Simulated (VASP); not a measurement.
# HfSi3O2 (P6/mmm) in VASP: a series of runs, part 3 of 3

VASP 6.6.1.

## 5. Relaxation of cell and atoms, PBE

This run uses another cell than the first one, of 15.88 Å³/atom.

The input, INCAR:

```
SYSTEM = HfSi3O2
  PREC = Accurate
  ENCUT = 600
  EDIFF = 1E-7
  ISMEAR = 0
  SIGMA = 0.2
  LREAL = .False.
  LASPH = .True.
  NELM = 120
  ALGO = Normal
  ISIF = 3
  LWAVE = .False.
  LCHARG = .False.
  GGA = PE
  IBRION = 2
  NSW = 36
  EDIFFG = -0.08
  GGA_COMPAT = .False.
  NELMIN = 4
```

The input, KPOINTS:

```
Automatic mesh
0
Gamma
  5 5 3
  0 0 0
```

The input, POSCAR:

```
HfSi3O2
1.0
    3.9334852500      0.0000000000      0.0000000000
   -1.9667426200      3.4064981500      0.0000000000
    0.0000000000      0.0000000000      7.1085352100
Hf Si O
1 3 2
Direct
    0.0000000000      0.0000000000      0.5000000000
    0.0000000000      0.0000000000      0.2462060000
    0.0000000000      0.0000000000      0.7537940000
    0.0000000000      0.0000000000      0.0000000000
    0.3333333300      0.6666666700      0.0000000000
    0.6666666700      0.3333333300      0.0000000000
```

Potentials or basis: VASP PAW PBE potentials, release 64 (Hf_pv, Si, O).

On the command line:

```sh
$ cat potpaw_PBE.64/Hf_pv/POTCAR potpaw_PBE.64/Si/POTCAR potpaw_PBE.64/O/POTCAR > POTCAR
$ mpirun -np 1 vasp_std > vasp.out
```

OUTCAR:

```text
SYSTEM = HfSi3O2
   PREC = Accurate
   ENCUT = 600
   EDIFF = 1E-7
   ISMEAR = 0
   LREAL = .False.
   LASPH = .True.
   NELM = 120
   ISIF = 3
   GGA = PE
   IBRION = 2
   NSW = 36
   EDIFFG = -0.08
   NELMIN = 4

 ion  position               nearest neighbor table
   1  0.000  0.000  0.500-   2 1.80   3 1.80
   2  0.000  0.000  0.246-   4 1.75   1 1.80
   3  0.000  0.000  0.754-   4 1.75   1 1.80
   4  0.000  0.000  0.000-   2 1.75   3 1.75   5 2.27   6 2.27   5 2.27   6 2.27   6 2.27   5 2.27

   5  0.333  0.667  0.000-   4 2.27   4 2.27   4 2.27
   6  0.667  0.333  0.000-   4 2.27   4 2.27   4 2.27

  LATTYP: Found a hexagonal cell.
 ALAT       =     3.9334852500
 C/A-ratio  =     1.8071849157

  Lattice vectors:

 A1 = (   3.9334852500,   0.0000000000,   0.0000000000)
 A2 = (  -1.9667426200,   3.4064981500,   0.0000000000)
 A3 = (   0.0000000000,   0.0000000000,   7.1085352100)

Analysis of symmetry for initial positions (statically):
=====================================================================
 Subroutine PRICEL returns:
 Original cell was already a primitive cell.

 Routine SETGRP: Setting up the symmetry group for a
 hexagonal supercell.

 Subroutine GETGRP returns: Found 24 space group operations
 (whereof 24 operations were pure point group operations)
 out of a pool of 24 trial point group operations.

The static configuration has the point symmetry D_6h.

Analysis of symmetry for dynamics (positions and initial velocities):
=====================================================================
 Subroutine PRICEL returns:
 Original cell was already a primitive cell.

 Routine SETGRP: Setting up the symmetry group for a
 hexagonal supercell.

 Subroutine GETGRP returns: Found 24 space group operations
 (whereof 24 operations were pure point group operations)
 out of a pool of 24 trial point group operations.

The dynamic configuration has the point symmetry D_6h.

[... 123 lines left out ...]
 non-spin polarized calculation
 Gauss-broadening in eV      SIGMA  =   0.20
  energy-cutoff  :      600.00
  volume of cell :       95.25
 maximum number of plane-waves:      3200
 NGX is ok and might be reduce to    32
   NGX = 15   NGY = 15   NGZ = 29

--------------------------------------- Ionic step        1  -------------------------------------------

 number of electron      34.0000003 magnetization

 Free energy of the ion-electron system (eV)
  ---------------------------------------------------
  ext. energy  EPLUGINS =         0.00000000
  ---------------------------------------------------
  free energy    TOTEN  =       -13.70643124 eV

  energy without entropy =      -13.63828898  energy(sigma->0) =      -13.67236011

------------------------ aborting loop because EDIFF is reached ----------------------------------------

  FORCE on cell =-STRESS in cart. coord.  units (eV):
  Direction    XX          YY          ZZ          XY          YZ          ZX
  --------------------------------------------------------------------------------------
  -------------------------------------------------------------------------------------
  Total       -9.8982634     -9.8982634    136.4652724     -0.0000000     -0.0000000     -0.0000000
  in kB     -166.4959930   -166.4959928   2295.4451861     -0.0000002     -0.0000000     -0.0000000
  external PRESSURE =     654.1510668 kB  Pullay stress =       0.0000000 kB
[... 101 lines left out ...]
  FREE ENERGIE OF THE ION-ELECTRON SYSTEM (eV)
  ---------------------------------------------------
  free  energy   TOTEN  =       -31.4576657606 eV

  energy  without entropy=      -31.3292568161  energy(sigma->0) =      -31.39346129

 E-fermi :   2.9914     XC(G=0):  -9.2568

 val. band max:        2.9687988849   @ k =   0.2000   0.2000   0.0000
 cond. band min:       3.0667663658   @ k =   0.2000   0.2000   0.0000
 fundamental gap:      0.0979674809
 Fermi energy:         2.9913978505

 k-point     1 :       0.0000    0.0000    0.0000
  band No.  band energies     occupation
      1     -28.4020      2.00000
      2     -28.4020      2.00000
      3     -28.2656      2.00000
      4     -15.7989      2.00000
      5     -12.1349      2.00000
      6      -5.2278      2.00000
[... 229 lines left out ...]
     20       4.2696      0.00000
     21       4.7380      0.00000

[... ionic steps 4 to 9 ...]

--------------------------------------- Ionic step       10  -------------------------------------------

 number of electron      33.9999983 magnetization

------------------------ aborting loop because EDIFF is reached ----------------------------------------
[... 75 lines left out ...]
--------------------------------------- Ionic step       12  -------------------------------------------

 number of electron      33.9999985 magnetization

 Free energy of the ion-electron system (eV)
  ---------------------------------------------------
  ext. energy  EPLUGINS =         0.00000000
  ---------------------------------------------------
  free energy    TOTEN  =       -33.61971585 eV

  energy without entropy =      -33.51719485  energy(sigma->0) =      -33.56845535

 E-fermi :   5.0508     XC(G=0): -10.2222

 val. band max:        5.0161116490   @ k =   0.4000   0.2000   0.3333
 cond. band min:       5.0771167146   @ k =   0.4000   0.0000   0.3333
 fundamental gap:      0.0610050656
 Fermi energy:         5.0507598666

 k-point     1 :       0.0000    0.0000    0.0000
  band No.  band energies     occupation
      1     -25.8228      2.00000
      2     -25.6655      2.00000
      3     -25.6655      2.00000
      4     -16.7476      2.00000
      5     -10.0336      2.00000
      6      -4.3239      2.00000
[... 262 lines left out ...]
  FREE ENERGIE OF THE ION-ELECTRON SYSTEM (eV)
  ---------------------------------------------------
  free  energy   TOTEN  =       -33.6197158536 eV

  energy  without entropy=      -33.5171948460  energy(sigma->0) =      -33.56845535

 reached required accuracy - stopping structural energy minimisation
```

OSZICAR:

```text
N       E                     dE             d eps       ncg     rms          rms(c)
DAV:   1     0.197112885920E+03    0.19711E+03   -0.18603E+04   420   0.162E+03
DAV:   2     0.208965859102E+00   -0.19690E+03   -0.18864E+03   543   0.323E+02
DAV:   3    -0.171112377641E+02   -0.17320E+02   -0.16352E+02   561   0.751E+01
[... 212 lines left out ...]
DAV:   8    -0.336197152422E+02    0.17684E-04   -0.61566E-05   560   0.404E-02    0.138E-02
DAV:   9    -0.336197157234E+02   -0.48116E-06   -0.56633E-06   505   0.140E-02    0.717E-03
DAV:  10    -0.336197160393E+02   -0.31594E-06   -0.58975E-07   428   0.438E-03    0.797E-03
DAV:  11    -0.336197158726E+02    0.16674E-06   -0.79647E-07   438   0.543E-03    0.129E-03
DAV:  12    -0.336197158536E+02    0.18921E-07   -0.50521E-08   210   0.151E-03
  12 F= -.33619716E+02 E0= -.33568455E+02  d E =-.477369E-02
```

CONTCAR:

```text
HfSi3O2
   1.00000000000000
     3.3975260815128920   -0.0000000007307729    0.0000000000000000
    -1.6987630370705915    2.9423438958086647   -0.0000000000000000
    -0.0000000000000000   -0.0000000000000000    9.9369794814362322
  Hf              Si              O
     1     3     2
Direct
     0.0000000000000000    1.0000000000000000    0.5000000000000000
     0.0000000000000000    0.0000000000000000    0.2400661826770546
     0.0000000000000000    1.0000000000000000    0.7599338173229454
     0.0000000000000000    1.0000000000000000    0.0000000000000000
     0.3333333300000021    0.6666666699999979    0.0000000000000000
     0.6666666699999979    0.3333333300000021    0.0000000000000000

  0.00000000E+00  0.00000000E+00  0.00000000E+00
  0.00000000E+00  0.00000000E+00  0.00000000E+00
  0.00000000E+00  0.00000000E+00  0.00000000E+00
  0.00000000E+00  0.00000000E+00  0.00000000E+00
  0.00000000E+00  0.00000000E+00  0.00000000E+00
  0.00000000E+00  0.00000000E+00  0.00000000E+00
```

Run time: 7 min. Hardware: 1 thread of Intel Xeon 8481C, shared host; peak memory 0.27 GiB.

What came out:

- Free energy: -33.6197 eV
- Relaxed volume: 16.56 Å³/atom
- Relaxed cell: a = 3.398 Å, b = 3.398 Å, c = 9.937 Å, α = 90.00°, β = 90.00°, γ = 120.00°
- Space group after relaxing (to 0.1 Å): P6/mmm (No. 191)
- Energy gained by relaxing: 3318.9 meV/atom
- Ionic steps: 12
- Pressure after relaxing: 0.2 GPa
- Largest force after relaxing: 0.019 eV/Å
- Band gap on the k mesh: zero (bands 17 and 18 overlap by 1.88 eV)

Forces on the atoms (eV/Å):
```
Hf   0.000  0.000  0.000
Si   0.000  0.000  0.019
Si   0.000  0.000 -0.019
Si   0.000  0.000  0.000
O    0.000  0.000  0.000
O    0.000  0.000  0.000
```

Step by step:
```tsv
step	energy change (eV)	largest force (eV/Å)	pressure (GPa)	volume (Å³)
1	0.0000	1.0411	65.42	95.25
2	-6.1512	0.4338	-27.60	169.23
3	-17.7512	0.3733	-17.35	131.42
4	-18.0636	0.6158	-15.19	128.35
5	-18.1973	1.0333	-10.89	123.68
6	-18.2077	0.9693	-11.64	124.38
7	-19.8196	0.2139	-3.10	103.63
8	-19.8877	0.4746	0.19	99.87
9	-19.8883	0.5083	0.64	99.41
10	-19.9084	0.2454	-0.23	99.67
11	-19.9085	0.2248	-0.29	99.69
12	-19.9133	0.0195	0.15	99.34
```

Final structure:
```cif
data_structure
_symmetry_space_group_name_H-M 'P 1'
_symmetry_Int_Tables_number 1
_cell_length_a 3.3975
_cell_length_b 3.3975
_cell_length_c 9.9370
_cell_angle_alpha 90.000
_cell_angle_beta 90.000
_cell_angle_gamma 120.000
_cell_volume 99.34
loop_
_atom_site_label
_atom_site_type_symbol
_atom_site_fract_x
_atom_site_fract_y
_atom_site_fract_z
_atom_site_occupancy
Hf1 Hf 0.00000 0.00000 0.50000 1
Si1 Si 0.00000 0.00000 0.24007 1
Si2 Si 0.00000 0.00000 0.75993 1
Si3 Si 0.00000 0.00000 0.00000 1
O1 O 0.33333 0.66667 0.00000 1
O2 O 0.66667 0.33333 0.00000 1
```

Levels at points of the mesh, in eV from the Fermi level:
| k point | band 14 | band 15 | band 16 | band 17 | band 18 | band 19 | band 20 | band 21 |
| --- | --- | --- | --- | --- | --- | --- | --- | --- |
| (0.00, 0.00, 0.00) | -2.44 | -0.55 | -0.13 | 1.24 | 1.63 | 1.63 | 2.57 | 2.57 |

Caveat: the k points lie up to 0.43 Å⁻¹ apart in the final cell, too coarse for converged energies and pressures of a metal; a cell axis changed by over 15 % at a fixed basis, so the end point is rough; spin-orbit coupling is left out, which moves the levels of the heavy elements.

## 6. Single point, PBE

This run uses another cell than the first one, of 14.13 Å³/atom.

The input, INCAR:

```
SYSTEM = HfSi3O2
PREC = Accurate
ENCUT = 600
EDIFF = 1E-6
ISMEAR = 0
SIGMA = 0.2
LREAL = .FALSE.
LASPH = .TRUE.
NELM = 120
ALGO = Normal
ISIF = 2
LWAVE = .FALSE.
LCHARG = .TRUE.
GGA = PE
LELF = .TRUE.
LVHAR = .TRUE.
NBANDS = 26
GGA_COMPAT = .FALSE.
```

The input, KPOINTS:

```
Automatic mesh
0
G
  4 4 4
  0 0 0
```

The input, POSCAR:

```
HfSi3O2
1.0
    6.1724065566     -0.0000000035      0.0000000000
   -3.0862032752      5.3454608823      0.0000000000
    0.0000000000      0.0000000000      2.5692452172
Hf Si O
1 3 2
Direct
    0.0000000000      0.0000000000      0.5000000000
    0.5000000000      0.0000000000      0.5000000000
    0.0000000000      0.5000000000      0.5000000000
    0.5000000000      0.5000000000      0.5000000000
    0.3333333333      0.6666666667      0.5000000000
    0.6666666667      0.3333333333      0.5000000000
```

Potentials or basis: VASP PAW PBE potentials, release 64 (Hf_pv, Si, O).

On the command line:

```sh
$ cat potpaw_PBE.64/Hf_pv/POTCAR potpaw_PBE.64/Si/POTCAR potpaw_PBE.64/O/POTCAR > POTCAR
$ mpirun -np 1 vasp_std > vasp.out
```

Run time: 26 s. Hardware: 1 thread of Intel Xeon 8481C, shared host; peak memory 0.25 GiB.

It converged, with:

* Free energy: -39.2397 eV
* Pressure: 0.0 GPa
* Band gap on the k mesh: zero (bands 17 and 18 overlap by 2.50 eV)

Stress tensor (GPa, compression positive):
```
 0.13  0.00  0.00
 0.00  0.13  0.00
 0.00  0.00 -0.32
```

Levels at points of the mesh, in eV from the Fermi level:
| k point | band 13 | band 14 | band 15 | band 16 | band 17 | band 18 | band 19 | band 20 | band 21 | band 22 |
| --- | --- | --- | --- | --- | --- | --- | --- | --- | --- | --- |
| (0.00, 0.00, 0.00) | -2.63 | -1.91 | -1.91 | -1.69 | -1.69 | 1.23 | 1.43 | 1.43 | 2.26 | 4.52 |
| (0.50, 0.00, 0.00) | -2.72 | -2.67 | -2.02 | -1.90 | -1.45 | -1.04 | 1.94 | 4.43 | 5.55 | 6.17 |
| (0.00, 0.00, 0.50) | -2.35 | -2.35 | -1.65 | -1.65 | 0.02 | 1.38 | 1.38 | 1.70 | 1.70 | 4.93 |
| (0.50, 0.00, 0.50) | -1.87 | -1.61 | -0.66 | -0.46 | -0.43 | -0.11 | 0.71 | 1.22 | 2.33 | 2.74 |

Caveat: the k points lie up to 0.61 Å⁻¹ apart, too coarse for converged energies and pressures of a metal; spin-orbit coupling is left out, which moves the levels of the heavy elements.

## 7. Overview

| task | cell | k mesh | gap on the mesh (eV) | pressure (GPa) | relaxed volume (Å³/atom) | largest force (eV/Å) |
| --- | --- | --- | --- | --- | --- | --- |
| relaxation of cell and atoms | relaxed from a = 5.450, b = 5.450, c = 3.193 Å, angles 90.0, 90.0, 120.0°, 6 atoms, atomic positions A | 4 × 4 × 5 | none | 0.0 | 13.70 | - |
| single point | a = 5.792, b = 5.792, c = 2.825 Å, angles 90.0, 90.0, 120.0°, 6 atoms, atomic positions A | 4 × 4 × 5 | none | 0.1 | - | - |
| single point | a = 4.319, b = 4.319, c = 7.439 Å, angles 90.0, 90.0, 120.0°, 6 atoms, atomic positions B | 5 × 5 × 2 | none | -0.2 | - | 0.16 |
| relaxation of cell and atoms | relaxed from a = 3.933, b = 3.933, c = 7.109 Å, angles 90.0, 90.0, 120.0°, 6 atoms, atomic positions C | 5 × 5 × 3 | none | 0.2 | 16.56 | 0.02 |
| single point | a = 6.172, b = 6.172, c = 2.569 Å, angles 90.0, 90.0, 120.0°, 6 atoms, atomic positions D | 4 × 4 × 4 | none | 0.0 | - | - |

Alike in all rows: level PBE; potentials or basis VASP PAW PBE potentials, release 64 (Hf_pv, Si, O); no spin polarisation; cutoff (eV) 600; smearing gaussian 0.2 eV.

Caveats: all runs use coarse meshes; spin-orbit coupling is left out, which moves the levels of the heavy elements; a cell axis changed by over 15 % at a fixed basis, so the end point is rough (at least some runs).

Total energies depend on the potentials used, so only differences within one code and one set of settings carry meaning.

The gap in the log of VASP goes by the Fermi energy; the results here count the filled bands.